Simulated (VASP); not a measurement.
WS2:

```
W S
1.0
     3.15379    0.00000    0.00000
    -1.57689    2.73126    0.00000
     0.00000    0.00000   12.14329
W S
2 4
Cartesian
  0.0000 1.8208 3.0358
  1.5769 0.9104 9.1075
  0.0000 1.8208 7.5326
  1.5769 0.9104 1.4609
  0.0000 1.8208 10.6824
  1.5769 0.9104 4.6107
```

Base run:

* Program: VASP 6.6.1
* Functional: r2SCAN
* Potentials or basis: VASP PAW PBE potentials, release 64 (W_sv, S)
* Cutoff: 520 eV
* k mesh: 12 × 12 × 4
* Occupations: gaussian, width 0.02 eV
* Spin: no spin polarisation

Its results: band gap on the k mesh 1.01 eV (least direct gap 1.96 eV); pressure 2.4 GPa; largest force 0.265 eV/Å.

Problem. The run is repeated on the same cell with these changes: functional from r2SCAN to PBEsol; further incar settings from ALGO = Normal; EDIFF = 1e-07; NBANDS = 35 to ALGO = Normal; EDIFF = 1e-06; NBANDS = 35. What comes out?

Solution. Band gap on the k mesh 0.86 eV (least direct gap 1.82 eV); pressure -1.0 GPa; largest force 0.243 eV/Å.

Caveats: the PAW data sets were made with another functional, which shifts forces and pressure a little; spin-orbit coupling is left out, which moves the levels of the heavy elements; this functional lacks dispersion, which binds layers or chains, so the pressure and a relaxed spacing across them are unreliable (at least some runs).

A k mesh can miss the band edges.

Wall time of the runs with 6 atoms in the input: PBEsol single point, 2.3 min; r2SCAN single point, 9.2 min. They ran on one MPI rank of Intel Xeon Platinum 8488C (Sapphire Rapids). Launch command: `mpirun -np 1 vasp_std > vasp.out`. Each time covers all that its run computed. The hosts were shared, so the times are rough.
